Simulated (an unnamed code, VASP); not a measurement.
**SnTe3: VASP beside the unnamed code**

```
CELL_PARAMETERS angstrom
8.16202 0.00000 0.00000
-4.08101 7.06851 0.00000
0.00000 0.00000 4.34388
ATOMIC_POSITIONS crystal
Sn 0.33333 0.66667 0.75000
Sn 0.66667 0.33333 0.25000
Te 0.17079 0.34157 0.25000
Te 0.65843 0.82921 0.25000
Te 0.17079 0.82921 0.25000
Te 0.82921 0.65843 0.75000
Te 0.34157 0.17079 0.75000
Te 0.82921 0.17079 0.75000
```

Change from the starting cell: species swapped into the SmGa3 type (P6_3/mmc, No. 194).

Alike in both runs: functional PBE; k mesh 3 × 3 × 3; occupations gaussian, width 0.2 eV; no spin polarisation.

The unnamed code relaxed the structure, and its values are those at the end. VASP's run is a single point on that final structure, the one shown.

|  | VASP | unnamed code |
| --- | --- | --- |
| version | VASP 6.6.1 | unnamed code |
| potentials or method | VASP PAW PBE potentials, release 64 (Sn_d, Te) | scalar-relativistic, plane waves, PAW |
| plane-wave cutoff (eV) | 520 | 420 |
| valence electrons in the cell | 64 | 124 |

```csv
,VASP,unnamed code,unnamed code less VASP
gap on the k mesh at the Fermi level (eV),none,none,-
pressure (GPa),-0.1,-0.1,+0.04
rms of the force components (eV/Å),0.028,0.030,+0.0022
```

A gap of «none» marks a metal or a gap that the smearing closes. VASP's potentials hold 64 valence electrons a cell and the unnamed code's 124, so a difference there can come from the potentials and not from the codes.

The k mesh is coarse, so the values compare programs but aren't converged. Spin-orbit coupling is off throughout.

Run times:

- unnamed code: 71 s of wall time on 1 thread of an Intel Xeon 6975P-C (Granite Rapids), started by `dft run input.yaml --threads 1 --pin off --max-ram 2560MiB --backend cpu --events-out ev --progress --plain --runs-dir out`.

Each time is that of a single run on a shared host, so it is rough. The unnamed code's time covers its whole relaxation, of 11 steps. The unnamed code was a development build.
